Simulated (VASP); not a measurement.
ZnH5:

```
CELL_PARAMETERS angstrom
-2.27420 2.27420 2.39543
2.27420 -2.27420 2.39543
2.27420 2.27420 -2.39543
ATOMIC_POSITIONS crystal
Zn 0.50000 0.50000 0.00000
H 0.00000 0.70816 0.70816
H 0.00000 0.29184 0.29184
H 0.29184 0.00000 0.29184
H 0.70816 0.00000 0.70816
H 0.00000 0.00000 0.00000
```

The cell was generated, and may not be a known phase.

| Property | Result |
| --- | --- |
| Program | VASP 6.6.1 |
| Task | relaxation of cell and atoms |
| Functional | PBE |
| Potentials or basis | VASP PAW PBE potentials, release 64 (Zn, H) |
| Cutoff | 600 eV |
| k mesh | 6 × 6 × 6 |
| Occupations | gaussian, width 0.1 eV |
| Spin | no spin polarisation |

At the start: pressure -11.8 GPa; volume 8.26 Å³/atom.

Where does the relaxation end?

Over 54 steps the energy falls by 661.2 meV/atom and the volume is 11.73 Å³/atom (+42.0 %); space group I4/mmm (No. 139, to 0.1 Å) before and after.

The path:
```csv
step,energy change (eV),largest force (eV/Å),pressure (GPa),volume (Å³)
1,0.0000,0.0548,-11.80,49.56
3,-0.8145,0.3275,-4.23,40.11
5,-0.8862,0.4632,0.03,37.73
7,-0.9784,0.6865,0.42,37.03
9,-1.6086,0.2417,17.16,35.12
11,-1.6944,0.6326,10.10,35.53
13,-1.6986,0.4743,11.19,35.45
15,-1.7522,0.0121,13.41,35.98
17,-1.9660,0.0385,8.43,38.10
19,-2.5006,0.0313,1.29,48.47
21,-2.6239,2.7568,1.79,66.01
23,-2.9772,0.2717,-2.85,80.65
25,-3.0119,0.4408,-3.12,82.63
27,-3.2718,0.2072,-2.74,86.71
29,-2.9933,7.2914,3.61,97.64
31,-3.4803,2.7152,-0.54,92.96
33,-3.6328,2.0247,-0.87,96.17
35,-3.7341,1.0927,-1.00,100.43
37,-3.7785,0.3598,-1.69,97.94
39,-3.7849,0.0316,-2.06,96.47
41,-3.8095,0.0135,-1.97,94.58
43,-3.8922,0.2004,-1.39,86.38
45,-3.9218,0.3419,-0.57,79.24
47,-3.9288,0.1299,0.00,78.13
49,-3.9508,0.1428,-0.17,75.65
51,-3.9473,0.7335,-1.24,70.54
53,-3.9659,0.0085,-0.33,70.90
54,-3.9671,0.0115,-0.17,70.36
```

Final structure:
```xyz
6
Lattice="-2.9319 2.9319 2.0464 2.9319 -2.9319 2.0464 2.9319 2.9319 -2.0464" Properties=species:S:1:pos:R:3 pbc="T T T"
Zn    0.0000    0.0000    2.0464
H     3.3050    0.0000    0.0000
H     2.5588    0.0000    0.0000
H     0.0000    2.5588    0.0000
H     0.0000    3.3050    0.0000
H     0.0000    0.0000    0.0000
```

Caveat: the volume moved by over 15 % at a fixed basis, so the end points are rough; an odd number of electrons without spin polarisation forces a metal; a magnetic or distorted state may lie lower.

The PBE cell relaxation behind this (6 atoms in its input) took 17 min of wall time on one MPI rank of Intel Xeon 8259CL. Launch command: `mpirun -np 1 vasp_std > vasp.out`. The host was shared, so the time is rough.
